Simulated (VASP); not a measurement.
# Ti14N16O (a cell with a defect) in VASP: single point with PBE

Aim: the single point of Ti14N16O (a cell with a defect) with PBE.

All numbers are computed with VASP 6.6.1; they aren't measurements. Logs are shortened: lines on timing, memory, paths and dates and some standing lists are left out, and cuts for length are marked.

### 1 The cell of the first run

The cell holds a defect, 31 atoms: a = 7.356 Å, b = 7.356 Å, c = 7.356 Å, α = 109.47°, β = 109.47°, γ = 109.47°.

### 2 Single point, PBE

Input file INCAR:

```
SYSTEM = Ti14N16O
PREC = Accurate ; ENCUT = 520
EDIFF = 1E-6 ; ISMEAR = 1
SIGMA = 0.1 ; LREAL = Auto
LASPH = .True. ; NELM = 120
ALGO = Normal ; ISIF = 2
LWAVE = .False. ; LCHARG = .False.
GGA = PE ; NBANDS = 148
GGA_COMPAT = .False.
```

Input file KPOINTS:

```
Automatic mesh
0
Gamma
  3 3 3
  0 0 0
```

Input file POSCAR:

```
Ti14N16O
1.0
   -4.2467410700      4.2467410700      4.2467410700
    4.2467410700     -4.2467410700      4.2467410700
    4.2467410700      4.2467410700     -4.2467410700
O Ti N
1 14 16
Direct
    0.1608830133      0.1576610132     -0.0896960737
   -0.0229998718      0.2510546281      0.7494486825
    0.0108969441      0.4982467650      0.4925387410
    0.0025507795      0.7455393319      0.2399849633
    0.2671486162     -0.0092558033      0.7374273468
    0.2340036710      0.2398101234      0.4816329666
    0.2364186993      0.7475567612     -0.0099045360
    0.4968197885     -0.0270798238      0.4802240039
    0.5049357766      0.2563440959      0.2762717295
    0.4838895205      0.5034787770      0.0135950130
    0.5088016821      0.7463334702      0.7435527497
    0.7542770909     -0.0094673773      0.2299337266
    0.7517539797      0.2466998771      0.0031009661
    0.7466792648      0.5085573772      0.7630265059
    0.7609571544      0.7474062929      0.5089140036
   -0.0026045854     -0.0077678388      0.4872449170
   -0.0096927266      0.2447906484      0.2572283033
   -0.0098297728      0.4970493763     -0.0099835378
   -0.0051289918      0.7236319449      0.7333246715
    0.2569778760     -0.0032556729      0.2545920465
    0.3109339558      0.3420405144      0.1155838069
    0.2463193500      0.4912712985      0.7490745133
    0.2487853586      0.7466971609      0.4969950994
    0.4954886501     -0.0008507700     -0.0024614168
    0.4955229116      0.2467681647      0.7497659847
    0.5155065882      0.5034611164      0.5157274635
    0.5153761352      0.7651913424      0.2524548783
    0.7406535855     -0.0002941079      0.7447645024
    0.7492169755      0.2421508595      0.5014691183
    0.7551013700      0.4993413691      0.2530753541
    0.7409194364      0.7356929581     -0.0005322905
```

Potentials or basis: VASP PAW PBE potentials, release 64 (O, Ti_sv, N).

The run is started by

```sh
cat potpaw_PBE.64/O/POTCAR potpaw_PBE.64/Ti_sv/POTCAR potpaw_PBE.64/N/POTCAR > POTCAR
mpirun -np 1 vasp_std > vasp.out
```

OUTCAR:

```text
SYSTEM = Ti14N16O
   PREC = Accurate
   ENCUT = 520
   EDIFF = 1E-6
   ISMEAR = 1
   LREAL = Auto
   LASPH = .True.
   NELM = 120
   ISIF = 2
   GGA = PE

 ion  position               nearest neighbor table
   1  0.161  0.158  0.910-  21 1.37   2 1.95   5 2.00
   2  0.977  0.251  0.749-   1 1.95  29 1.99  18 2.01  28 2.05  22 2.17  16 2.30  13 2.88   8 2.90

   3  0.011  0.498  0.493-  17 2.00  23 2.05  19 2.05  30 2.11  22 2.12  29 2.24   6 2.89
   4  0.003  0.746  0.240-  18 2.07  20 2.09  31 2.10  16 2.12  23 2.13  30 2.15  14 2.87   7 2.91

   5  0.267  0.991  0.737-  23 1.98   1 2.00  25 2.01  24 2.05  16 2.22  19 2.27  13 2.92  11 2.92

   6  0.234  0.240  0.482-  17 2.01  16 2.08  20 2.10  22 2.15  26 2.18  25 2.22   9 2.87  12 2.88
                             3 2.89
   7  0.236  0.748  0.990-  19 2.02  20 2.10  18 2.11  24 2.14  22 2.16  27 2.23   4 2.91
   8  0.497  0.973  0.480-  27 1.94  28 2.06  20 2.08  23 2.09  29 2.13  25 2.31   2 2.90
   9  0.505  0.256  0.276-  21 1.95  26 2.02  29 2.06  20 2.07  30 2.20  24 2.24   6 2.87
  10  0.484  0.503  0.014-  21 1.95  27 2.01  22 2.09  31 2.14  30 2.19  25 2.26
  11  0.509  0.746  0.744-  26 2.03  28 2.06  31 2.12  23 2.15  24 2.21  22 2.22  14 2.86   5 2.92

  12  0.754  0.991  0.230-  17 1.98  31 2.01  27 2.07  16 2.12  24 2.13  29 2.25   6 2.88  13 2.90

  13  0.752  0.247  0.003-  28 2.10  17 2.10  24 2.12  30 2.12  18 2.13  25 2.16   2 2.88  12 2.90
                             5 2.92
  14  0.747  0.509  0.763-  31 1.99  26 2.01  18 2.05  19 2.11  25 2.12  29 2.25  11 2.86   4 2.87

  15  0.761  0.747  0.509-  19 2.05  26 2.11  30 2.12  16 2.14  28 2.16  27 2.21
  16  0.997  0.992  0.487-   6 2.08  12 2.12   4 2.12  15 2.14   5 2.22   2 2.30
  17  0.990  0.245  0.257-  12 1.98   3 2.00   6 2.01  13 2.10
  18  0.990  0.497  0.990-   2 2.01  14 2.05   4 2.07   7 2.11  13 2.13
  19  0.995  0.724  0.733-   7 2.02   3 2.05  15 2.05  14 2.11   5 2.27
  20  0.257  0.997  0.255-   9 2.07   8 2.08   4 2.09   7 2.10   6 2.10
  21  0.311  0.342  0.116-   1 1.37   9 1.95  10 1.95
  22  0.246  0.491  0.749-  10 2.09   3 2.12   6 2.15   7 2.16   2 2.17  11 2.22
  23  0.249  0.747  0.497-   5 1.98   3 2.05   8 2.09   4 2.13  11 2.15
  24  0.495  0.999  0.998-   5 2.05  13 2.12  12 2.13   7 2.14  11 2.21   9 2.24
  25  0.496  0.247  0.750-   5 2.01  14 2.12  13 2.16   6 2.22  10 2.26   8 2.31
  26  0.516  0.503  0.516-  14 2.01   9 2.02  11 2.03  15 2.11   6 2.18
  27  0.515  0.765  0.252-   8 1.94  10 2.01  12 2.07  15 2.21   7 2.23
  28  0.741  1.000  0.745-   2 2.05   8 2.06  11 2.06  13 2.10  15 2.16
  29  0.749  0.242  0.501-   2 1.99   9 2.06   8 2.13   3 2.24  12 2.25  14 2.25
  30  0.755  0.499  0.253-   3 2.11  15 2.12  13 2.12   4 2.15  10 2.19   9 2.20
  31  0.741  0.736  0.999-  14 1.99  12 2.01   4 2.10  11 2.12  10 2.14

  LATTYP: Found a body centered cubic cell.
 ALAT       =     8.4934821400

  Lattice vectors:

 A1 = (  -4.2467410700,   4.2467410700,   4.2467410700)
 A2 = (   4.2467410700,  -4.2467410700,   4.2467410700)
 A3 = (   4.2467410700,   4.2467410700,  -4.2467410700)

Analysis of symmetry for initial positions (statically):
=====================================================================
 Subroutine PRICEL returns:
 Original cell was already a primitive cell.

 Routine SETGRP: Setting up the symmetry group for a
 body centered cubic supercell.

 Subroutine GETGRP returns: Found  1 space group operations
 (whereof  1 operations were pure point group operations)
 out of a pool of 48 trial point group operations.

The static configuration has the point symmetry C_1 .

Analysis of symmetry for dynamics (positions and initial velocities):
=====================================================================
 Subroutine PRICEL returns:
 Original cell was already a primitive cell.

 Routine SETGRP: Setting up the symmetry group for a
 body centered cubic supercell.

 Subroutine GETGRP returns: Found  1 space group operations
 (whereof  1 operations were pure point group operations)
 out of a pool of 48 trial point group operations.

The dynamic configuration has the point symmetry C_1 .

 Subroutine INISYM returns: Found  1 space group operations
 (whereof  1 operations are pure point group operations),
 and found     1 'primitive' translations

----------------------------------------------------------------------------------------

                                     Primitive cell

  volume of cell :     306.3567

  direct lattice vectors                    reciprocal lattice vectors
    -4.246741070  4.246741070  4.246741070     0.000000000  0.117737341  0.117737341
     4.246741070 -4.246741070  4.246741070     0.117737341  0.000000000  0.117737341
     4.246741070  4.246741070 -4.246741070     0.117737341  0.117737341  0.000000000

  length of vectors
     7.355571300  7.355571300  7.355571300     0.166505744  0.166505744  0.166505744

  position of ions in fractional coordinates (direct lattice)
     0.160883013  0.157661013  0.910303926
     0.977000128  0.251054628  0.749448683
     0.010896944  0.498246765  0.492538741
     0.002550779  0.745539332  0.239984963
     0.267148616  0.990744197  0.737427347
     0.234003671  0.239810123  0.481632967
[... 23 lines left out ...]
     0.755101370  0.499341369  0.253075354
     0.740919436  0.735692958  0.999467710

  ion indices of the primitive-cell ions
   primitive index   ion index
                 1           1
                 2           2
                 3           3
                 4           4
                 5           5
                 6           6
[... 23 lines left out ...]
                30          30
                31          31

----------------------------------------------------------------------------------------

 KPOINTS: Automatic mesh

Automatic generation of k-mesh.
 Grid dimensions read from file:
 generate k-points for:    3    3    3

 Generating k-lattice:

  Cartesian coordinates                     Fractional coordinates (reciprocal lattice)
     0.000000000  0.039245780  0.039245780     0.333333333  0.000000000  0.000000000
     0.039245780  0.000000000  0.039245780     0.000000000  0.333333333  0.000000000
     0.039245780  0.039245780  0.000000000     0.000000000  0.000000000  0.333333333

  Length of vectors
     0.055501915  0.055501915  0.055501915

  Shift w.r.t. Gamma in fractional coordinates (k-lattice)
     0.000000000  0.000000000  0.000000000

 Subroutine IBZKPT returns following result:
 ===========================================

 Found     14 irreducible k-points:

 Following reciprocal coordinates:
            Coordinates               Weight
  0.000000  0.000000  0.000000      1.000000
  0.333333  0.000000  0.000000      2.000000
  0.000000  0.333333  0.000000      2.000000
  0.000000  0.000000  0.333333      2.000000
  0.333333  0.000000 -0.333333      2.000000
  0.333333 -0.333333  0.000000      2.000000
  0.000000  0.333333 -0.333333      2.000000
  0.333333  0.333333  0.000000      2.000000
  0.000000  0.333333  0.333333      2.000000
  0.333333  0.000000  0.333333      2.000000
 -0.333333 -0.333333 -0.333333      2.000000
 -0.333333  0.333333  0.333333      2.000000
  0.333333 -0.333333  0.333333      2.000000
  0.333333  0.333333 -0.333333      2.000000
   k-points           NKPTS =     14   k-points in BZ     NKDIM =     14   number of bands    NBANDS=    148
   number of dos      NEDOS =    301   number of ions     NIONS =     31
   total plane-waves  NPLWV = 175616
   dimension x,y,z NGX =    56 NGY =   56 NGZ =   56
   dimension x,y,z NGXF=   112 NGYF=  112 NGZF=  112
   ions per type =               1  14  16
   NGX,Y,Z   is equivalent  to a cutoff of  12.66, 12.66, 12.66 a.u.
   NGXF,Y,Z  is equivalent  to a cutoff of  25.31, 25.31, 25.31 a.u.
 SYSTEM =  Ti14N16O
   PREC   = accura    normal or accurate (medium, high low for compatibility)
   ISTART =      0    job   : 0-new  1-cont  2-samecut
   ICHARG =      2    charge: 1-file 2-atom 10-const
   ISPIN  =      1    spin polarized calculation?
   LNONCOLLINEAR =      F non collinear calculations
   LSORBIT =      F    spin-orbit coupling
   LASPH  =      T    aspherical Exc in radial PAW
   ENCUT  =  520.0 eV  38.22 Ry    6.18 a.u.  13.68 13.68 13.68*2*pi/ulx,y,z
   NELM   =    120;   NELMIN=  2; NELMDL= -5     # of ELM steps
   EDIFF  = 0.1E-05   stopping-criterion for ELM
   LREAL  =      T    real-space projection
   EDIFFG = 0.1E-04   stopping-criterion for IOM
   NSW    =      0    number of steps for IOM
   IBRION =     -1    ionic relax: 0-MD 1-quasi-New 2-CG
   NFREE  =      0    steps in history (QN), initial steepest desc. (CG)
   ISIF   =      2    stress and relaxation
   ISYM   =      2    0-nonsym 1-usesym 2-fastsym
   POTIM  = 0.5000    time-step for ionic-motion
   TEBEG  =    0.0;   TEEND  =   0.0 temperature during run
   PSTRESS=    0.0 pullay stress
   NELECT =     254.0000    total number of electrons
   NUPDOWN=      -1.0000    fix difference up-down
   EMIN   =  10.00;   EMAX   =-10.00  energy-range for DOS
   EFERMI =   0.00;   METHOD = LEGACY
   ISMEAR =     1;   SIGMA  =   0.10  broadening in eV -4-tet -1-fermi 0-gaus
   EFERMI_NEDOS =   21; number of points for ismear=-14 and -15
   IALGO  =     38    algorithm
   IMIX   =      4    mixing-type and parameters
     AMIX     =   0.40;   BMIX     =  1.00
     AMIX_MAG =   1.60;   BMIX_MAG =  1.00
  volume/ion in A,a.u.               =       9.88        66.69
  Fermi-wavevector in a.u.,A,eV,Ry     =   1.537955  2.906314 32.181936  2.365306
  Thomas-Fermi vector in A             =   2.644391
   LORBIT       =      0    0 simple, 1 ext, 2 COOP (PROOUT), +10 PAW based schemes
   GGA     = PE    functional components
   LHFCALC =     F    Hartree Fock is set to
   AEXX    =    0.0000 exact exchange contribution
   IVDW    =     0    specifies the selected vdW correction
   LEPSILON=     F    determine dielectric tensor
   LRPA    =     F    only Hartree local field effects (RPA)
 non-spin polarized calculation
 Methfessel and Paxton  Order N= 1 SIGMA  =   0.10
  energy-cutoff  :      520.00
  volume of cell :      306.36
 maximum number of plane-waves:      8250
   NGX = 27   NGY = 27   NGZ = 27

 number of electron     254.0000000 magnetization

 Free energy of the ion-electron system (eV)
  ---------------------------------------------------
  ext. energy  EPLUGINS =         0.00000000
  ---------------------------------------------------
  free energy    TOTEN  =      -293.96417874 eV

  energy without entropy =     -293.96231486  energy(sigma->0) =     -293.96355745

 E-fermi :   9.8136     XC(G=0): -12.5029

 val. band max:        9.7686190727   @ k =   0.3333   0.3333   0.0000
 cond. band min:       9.8136608081   @ k =   0.3333   0.3333  -0.3333
 fundamental gap:      0.0450417354
 Fermi energy:         9.8135984007

 k-point     1 :       0.0000    0.0000    0.0000
  band No.  band energies     occupation
      1     -48.0432      2.00000
      2     -48.0179      2.00000
      3     -47.9910      2.00000
      4     -47.9742      2.00000
      5     -47.9628      2.00000
      6     -47.9552      2.00000
[... 1977 lines left out ...]
    138      11.1674     -0.00000
    139      11.2301     -0.00000
 [bands above 139 left out]

------------------------ aborting loop because EDIFF is reached ----------------------------------------

  FORCE on cell =-STRESS in cart. coord.  units (eV):
  Direction    XX          YY          ZZ          XY          YZ          ZX
  --------------------------------------------------------------------------------------
  -------------------------------------------------------------------------------------
  Total        7.6020407     13.4849042      0.5597231      2.7120308      3.2616985      3.4478221
  in kB       39.7569845     70.5230537      2.9272276     14.1833185     17.0579586     18.0313438
  external PRESSURE =      37.7357552 kB  Pullay stress =       0.0000000 kB

 VOLUME and BASIS-vectors are now :
 -----------------------------------------------------------------------------
  energy-cutoff  :      520.00
  volume of cell :      306.36
      direct lattice vectors                 reciprocal lattice vectors
    -4.246741070  4.246741070  4.246741070     0.000000000  0.117737341  0.117737341
     4.246741070 -4.246741070  4.246741070     0.117737341  0.000000000  0.117737341
     4.246741070  4.246741070 -4.246741070     0.117737341  0.117737341  0.000000000

 POSITION                                       TOTAL-FORCE (eV/Angst)
 -----------------------------------------------------------------------------------
      3.85214      3.87951     -2.51305        -1.226847     -0.067165     -0.198636
      0.09981      6.26562      2.03252         0.117198     -0.276452      0.085099
      4.16133      0.02204      0.07052        -0.024596     -0.122193     -0.019270
      4.17443     -2.13613      2.15779        -0.011587      0.018462     -0.017757
      6.20459      0.05874      2.21028         0.519287     -0.237725     -0.662604
      2.07003      2.02071     -0.03321        -0.006247      0.207551      0.161961
[... 23 lines left out ...]
     -0.01140      2.16089      4.25255        -0.012629      0.043364      0.017595
      4.22229      4.26668      2.02631         0.142525     -0.104962     -0.054114
 -----------------------------------------------------------------------------------
    total drift:                                0.014217     -0.015207      0.018812

  FREE ENERGIE OF THE ION-ELECTRON SYSTEM (eV)
  ---------------------------------------------------
  free  energy   TOTEN  =      -293.9641787392 eV

  energy  without entropy=     -293.9623148602  energy(sigma->0) =     -293.96355745
```

Run time: 81 min. Hardware: 1 thread of Intel Xeon 8259CL, shared host; peak memory 0.68 GiB.

Results:

- Free energy: -293.9642 eV
- Pressure: 3.8 GPa
- Largest force: 1.245 eV/Å
- Band gap on the k mesh: zero (bands 127 and 128 overlap by 0.32 eV)

Forces on the atoms (eV/Å):
```
O   -1.227 -0.067 -0.199
Ti   0.117 -0.276  0.085
Ti  -0.025 -0.122 -0.019
Ti  -0.012  0.018 -0.018
Ti   0.519 -0.238 -0.663
Ti  -0.006  0.208  0.162
Ti  -0.040  0.196  0.042
Ti   0.039  0.006 -0.107
Ti  -0.324 -0.078  0.019
Ti  -0.692  0.199 -0.339
Ti  -0.014 -0.015  0.114
Ti   0.014  0.041 -0.295
Ti  -0.067  0.242  0.223
Ti  -0.198 -0.047  0.065
Ti  -0.015 -0.044 -0.051
N    0.118  0.205 -0.024
N    0.192 -0.051 -0.111
N   -0.100  0.225 -0.008
N    0.349 -0.116  0.344
N    0.107 -0.133  0.084
N    0.671  0.058  0.451
N    0.106 -0.098  0.111
N    0.219  0.092  0.150
N   -0.119  0.005  0.130
N   -0.005  0.030  0.037
N    0.176  0.213 -0.046
N    0.164 -0.044  0.012
N   -0.216 -0.243 -0.190
N    0.138 -0.103  0.077
N   -0.013  0.043  0.018
N    0.143 -0.105 -0.054
```

The gap in the log of VASP goes by the Fermi energy; the results here count the filled bands.